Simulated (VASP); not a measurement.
# FePt (P4/mmm) in VASP: single point with PBE

Aim: the single point of FePt with PBE.

All numbers are computed with VASP 6.6.1; they aren't measurements. Logs are shortened: lines on timing, memory, paths and dates and some standing lists are left out, and cuts for length are marked.

## 1. The cell of the first run

It takes space group P4/mmm (No. 123, tetragonal). Conventional cell: a = 2.729 Å, b = 2.729 Å, c = 3.766 Å, α = 90.00°, β = 90.00°, γ = 90.00°. Fe (site symmetry 4/mmm) has 8 Pt at 2.70 Å and 4 Fe at 2.73 Å within 3.6 Å. Within 3.6 Å of Pt (site symmetry 4/mmm) lie 8 Fe at 2.70 Å and 4 Pt at 2.73 Å.

## 2. Single point, PBE, collinear spin, ferromagnetic start

File INCAR:

```
  PREC = Accurate
  ENCUT = 600
  EDIFF = 1E-6
  ISMEAR = 0
  SIGMA = 0.15
  LREAL = F
  LASPH = T
  NELM = 200
  ALGO = Normal
  ISIF = 2
  LWAVE = F
  LCHARG = F
  ISPIN = 2
  MAGMOM = 3.28 0.42
  LORBIT = 11
  LMAXMIX = 4
  GGA = PE
  NBANDS = 20
  GGA_COMPAT = F
```

File KPOINTS:

```
regular mesh
0
Gamma
  22 22 16
```

File POSCAR:

```
FePt
1.0
    2.7288184736      0.0000000000      0.0000000000
    0.0000000000      2.7288184736      0.0000000000
    0.0000000000      0.0000000000      3.7663822927
Fe Pt
1 1
Direct
    0.5000000000      0.5000000000      0.5000000000
    0.0000000000      0.0000000000      0.0000000000
```

Potentials or basis: VASP PAW PBE potentials, release 64 (Fe, Pt).

Launch:

```bash
$ cat potpaw_PBE.64/Fe/POTCAR potpaw_PBE.64/Pt/POTCAR > POTCAR
$ mpirun -np 1 vasp_std > vasp.out
```

OUTCAR:

```text
PREC = Accurate
   ENCUT = 600
   EDIFF = 1E-6
   ISMEAR = 0
   LREAL = F
   LASPH = T
   NELM = 200
   ISIF = 2
   ISPIN = 2
   LORBIT = 11
   GGA = PE

 ion  position               nearest neighbor table
   1  0.500  0.500  0.500-   2 2.70   2 2.70   2 2.70   2 2.70   2 2.70   2 2.70   2 2.70   2 2.70

   2  0.000  0.000  0.000-   1 2.70   1 2.70   1 2.70   1 2.70   1 2.70   1 2.70   1 2.70   1 2.70

  LATTYP: Found a simple tetragonal cell.
 ALAT       =     2.7288184736
 C/A-ratio  =     1.3802245657

  Lattice vectors:

 A1 = (   2.7288184736,   0.0000000000,   0.0000000000)
 A2 = (   0.0000000000,   2.7288184736,   0.0000000000)
 A3 = (   0.0000000000,   0.0000000000,   3.7663822927)

Analysis of symmetry for initial positions (statically):
=====================================================================
 Subroutine PRICEL returns:
 Original cell was already a primitive cell.

 Routine SETGRP: Setting up the symmetry group for a
 simple tetragonal supercell.

 Subroutine GETGRP returns: Found 16 space group operations
 (whereof 16 operations were pure point group operations)
 out of a pool of 16 trial point group operations.

The static configuration has the point symmetry D_4h.

Analysis of symmetry for dynamics (positions and initial velocities):
=====================================================================
 Subroutine PRICEL returns:
 Original cell was already a primitive cell.

 Routine SETGRP: Setting up the symmetry group for a
 simple tetragonal supercell.

 Subroutine GETGRP returns: Found 16 space group operations
 (whereof 16 operations were pure point group operations)
 out of a pool of 16 trial point group operations.

The dynamic configuration has the point symmetry D_4h.

Analysis of structural, dynamic, and magnetic symmetry:
=====================================================================
 Subroutine PRICEL returns:
 Original cell was already a primitive cell.

 Routine SETGRP: Setting up the symmetry group for a
 simple tetragonal supercell.

 Subroutine GETGRP returns: Found 16 space group operations
 (whereof 16 operations were pure point group operations)
 out of a pool of 16 trial point group operations.

The overall configuration has the point symmetry D_4h.

 Subroutine INISYM returns: Found 16 space group operations
 (whereof 16 operations are pure point group operations),
 and found     1 'primitive' translations

----------------------------------------------------------------------------------------

                                     Primitive cell

  volume of cell :      28.0462

  direct lattice vectors                    reciprocal lattice vectors
     2.728818474  0.000000000  0.000000000     0.366458967  0.000000000  0.000000000
     0.000000000  2.728818474  0.000000000     0.000000000  0.366458967  0.000000000
     0.000000000  0.000000000  3.766382293     0.000000000  0.000000000  0.265506771

  length of vectors
     2.728818474  2.728818474  3.766382293     0.366458967  0.366458967  0.265506771

  position of ions in fractional coordinates (direct lattice)
     0.500000000  0.500000000  0.500000000
     0.000000000  0.000000000  0.000000000

  ion indices of the primitive-cell ions
   primitive index   ion index
                 1           1
                 2           2

----------------------------------------------------------------------------------------

 KPOINTS: regular mesh

Automatic generation of k-mesh.
 Grid dimensions read from file:
 generate k-points for:   22   22   16

 Generating k-lattice:

  Cartesian coordinates                     Fractional coordinates (reciprocal lattice)
     0.016657226  0.000000000  0.000000000     0.045454545  0.000000000  0.000000000
     0.000000000  0.016657226  0.000000000     0.000000000  0.045454545  0.000000000
     0.000000000  0.000000000  0.016594173     0.000000000  0.000000000  0.062500000

  Length of vectors
     0.016657226  0.016657226  0.016594173

  Shift w.r.t. Gamma in fractional coordinates (k-lattice)
     0.000000000  0.000000000  0.000000000

 Subroutine IBZKPT returns following result:
 ===========================================

 Found    702 irreducible k-points:

 Following reciprocal coordinates:
            Coordinates               Weight
  0.000000  0.000000  0.000000      1.000000
  0.045455  0.000000  0.000000      4.000000
  0.090909  0.000000  0.000000      4.000000
  0.136364  0.000000  0.000000      4.000000
  0.181818  0.000000  0.000000      4.000000
  0.227273  0.000000  0.000000      4.000000
[... 16 lines left out ...]
  0.500000  0.045455  0.000000      4.000000
  0.090909  0.090909  0.000000      4.000000
 [... further k-points ...]
   k-points           NKPTS =    702   k-points in BZ     NKDIM =    702   number of bands    NBANDS=     20
   number of dos      NEDOS =    301   number of ions     NIONS =      2
   total plane-waves  NPLWV =  17280
   dimension x,y,z NGX =    24 NGY =   24 NGZ =   30
   dimension x,y,z NGXF=    48 NGYF=   48 NGZF=   60
   ions per type =               1   1
   NGX,Y,Z   is equivalent  to a cutoff of  14.62, 14.62, 13.24 a.u.
   NGXF,Y,Z  is equivalent  to a cutoff of  29.24, 29.24, 26.48 a.u.
 SYSTEM =  unknown system
   PREC   = accura    normal or accurate (medium, high low for compatibility)
   ISTART =      0    job   : 0-new  1-cont  2-samecut
   ICHARG =      2    charge: 1-file 2-atom 10-const
   ISPIN  =      2    spin polarized calculation?
   LNONCOLLINEAR =      F non collinear calculations
   LSORBIT =      F    spin-orbit coupling
   LASPH  =      T    aspherical Exc in radial PAW
   ENCUT  =  600.0 eV  44.10 Ry    6.64 a.u.   5.45  5.45  7.52*2*pi/ulx,y,z
   NELM   =    200;   NELMIN=  2; NELMDL= -5     # of ELM steps
   EDIFF  = 0.1E-05   stopping-criterion for ELM
   LREAL  =      F    real-space projection
   EDIFFG = 0.1E-04   stopping-criterion for IOM
   NSW    =      0    number of steps for IOM
   IBRION =     -1    ionic relax: 0-MD 1-quasi-New 2-CG
   NFREE  =      0    steps in history (QN), initial steepest desc. (CG)
   ISIF   =      2    stress and relaxation
   ISYM   =      2    0-nonsym 1-usesym 2-fastsym
   POTIM  = 0.5000    time-step for ionic-motion
   TEBEG  =    0.0;   TEEND  =   0.0 temperature during run
   PSTRESS=    0.0 pullay stress
   NELECT =      18.0000    total number of electrons
   NUPDOWN=      -1.0000    fix difference up-down
   EMIN   =  10.00;   EMAX   =-10.00  energy-range for DOS
   EFERMI =   0.00;   METHOD = LEGACY
   ISMEAR =     0;   SIGMA  =   0.15  broadening in eV -4-tet -1-fermi 0-gaus
   EFERMI_NEDOS =   21; number of points for ismear=-14 and -15
   IALGO  =     38    algorithm
   IMIX   =      4    mixing-type and parameters
     AMIX     =   0.40;   BMIX     =  1.00
     AMIX_MAG =   1.60;   BMIX_MAG =  1.00
  volume/ion in A,a.u.               =      14.02        94.63
  Fermi-wavevector in a.u.,A,eV,Ry     =   1.412129  2.668537 27.131499  1.994109
  Thomas-Fermi vector in A             =   2.533910
   LORBIT       =     11    0 simple, 1 ext, 2 COOP (PROOUT), +10 PAW based schemes
   GGA     = PE    functional components
   LHFCALC =     F    Hartree Fock is set to
   AEXX    =    0.0000 exact exchange contribution
   IVDW    =     0    specifies the selected vdW correction
   LEPSILON=     F    determine dielectric tensor
   LRPA    =     F    only Hartree local field effects (RPA)
 spin polarized calculation
 Gauss-broadening in eV      SIGMA  =   0.15
  energy-cutoff  :      600.00
  volume of cell :       28.05
 maximum number of plane-waves:       955
 NGX is ok and might be reduce to    24

 number of electron      17.9999998 magnetization       3.2969879

 Free energy of the ion-electron system (eV)
  ---------------------------------------------------
  ext. energy  EPLUGINS =         0.00000000
  ---------------------------------------------------
  free energy    TOTEN  =       -14.81328623 eV

  energy without entropy =      -14.79834857  energy(sigma->0) =      -14.80581740

 E-fermi :   8.4657     XC(G=0): -12.9637

 val. band max:        8.4619261100   @ k =   0.4091   0.1364   0.0000
 cond. band min:       8.4661746840   @ k =   0.4091   0.3182   0.2500
 fundamental gap:      0.0042485740
 Fermi energy:         8.4656534884

 spin component 1

 k-point     1 :       0.0000    0.0000    0.0000
  band No.  band energies     occupation
      1      -0.9844      1.00000
      2       2.2383      1.00000
      3       2.4207      1.00000
      4       5.0904      1.00000
      5       5.0904      1.00000
      6       5.5340      1.00000
[... 12 lines left out ...]
     19      29.9480      0.00000
     20      29.9480      0.00000
[... 507 lines left out ...]
 k-point    24 :       0.0909    0.0909    0.0000
  band No.  band energies     occupation
      1      -0.5591      1.00000
      2       2.4885      1.00000
      3       2.6827      1.00000
      4       4.8874      1.00000
      5       5.2435      1.00000
      6       5.6563      1.00000
[... 12 lines left out ...]
     19      29.9054      0.00000
     20      30.2336      0.00000

 [... further k-points ...]

 spin component 2

 k-point     1 :       0.0000    0.0000    0.0000
  band No.  band energies     occupation
      1      -0.8520      1.00000
      2       2.8026      1.00000
      3       2.8128      1.00000
      4       6.1906      1.00000
      5       6.1906      1.00000
      6       7.6749      1.00000
[... 12 lines left out ...]
     19      30.0565      0.00000
     20      30.0565      0.00000
[... 507 lines left out ...]
 k-point    24 :       0.0909    0.0909    0.0000
  band No.  band energies     occupation
      1      -0.4239      1.00000
      2       3.0691      1.00000
      3       3.0728      1.00000
      4       5.9407      1.00000
      5       6.0968      1.00000
      6       7.4444      1.00000
[... 12 lines left out ...]
     19      30.2402      0.00000
     20      30.5736      0.00000

 [... further k-points ...]

------------------------ aborting loop because EDIFF is reached ----------------------------------------

  FORCE on cell =-STRESS in cart. coord.  units (eV):
  Direction    XX          YY          ZZ          XY          YZ          ZX
  --------------------------------------------------------------------------------------
  -------------------------------------------------------------------------------------
  Total       -0.0576275     -0.0576275     -0.0645251      0.0000000     -0.0000000      0.0000000
  in kB       -3.2920543     -3.2920543     -3.6860859      0.0000000     -0.0000000      0.0000000
  external PRESSURE =      -3.4233982 kB  Pullay stress =       0.0000000 kB

 VOLUME and BASIS-vectors are now :
 -----------------------------------------------------------------------------
  energy-cutoff  :      600.00
  volume of cell :       28.05
      direct lattice vectors                 reciprocal lattice vectors
     2.728818474  0.000000000  0.000000000     0.366458967  0.000000000  0.000000000
     0.000000000  2.728818474  0.000000000     0.000000000  0.366458967  0.000000000
     0.000000000  0.000000000  3.766382293     0.000000000  0.000000000  0.265506771

 POSITION                                       TOTAL-FORCE (eV/Angst)
 -----------------------------------------------------------------------------------
      1.36441      1.36441      1.88319         0.000000      0.000000      0.000000
      0.00000      0.00000      0.00000         0.000000      0.000000      0.000000
 -----------------------------------------------------------------------------------
    total drift:                                0.000000      0.000000     -0.000000

  FREE ENERGIE OF THE ION-ELECTRON SYSTEM (eV)
  ---------------------------------------------------
  free  energy   TOTEN  =       -14.8132862312 eV

  energy  without entropy=      -14.7983485746  energy(sigma->0) =      -14.80581740

 total charge

# of ion       s       p       d       tot
------------------------------------------
    1        0.403   0.438   6.111   6.952
    2        0.708   0.647   8.047   9.401
--------------------------------------------------
tot          1.111   1.085  14.158  16.353

 magnetization (x)

# of ion       s       p       d       tot
------------------------------------------
    1        0.005  -0.007   2.951   2.949
    2       -0.025  -0.066   0.419   0.328
--------------------------------------------------
tot         -0.020  -0.073   3.370   3.277
```

It took 17 min on 1 thread of Oxide Virtual Turin-like, shared host; peak memory 0.75 GiB.

Results:

```yaml
Free_energy: -14.8133 eV
Pressure: -0.3 GPa
Net_moment: 3.30 μB per cell
Site_moments: Fe +2.95; Pt +0.33 μB
Valence_electrons_inside_the_program's_atomic_spheres: Fe 6.95; Pt 9.40
```

Caveat: spin-orbit coupling is left out, which moves the levels of the heavy elements.
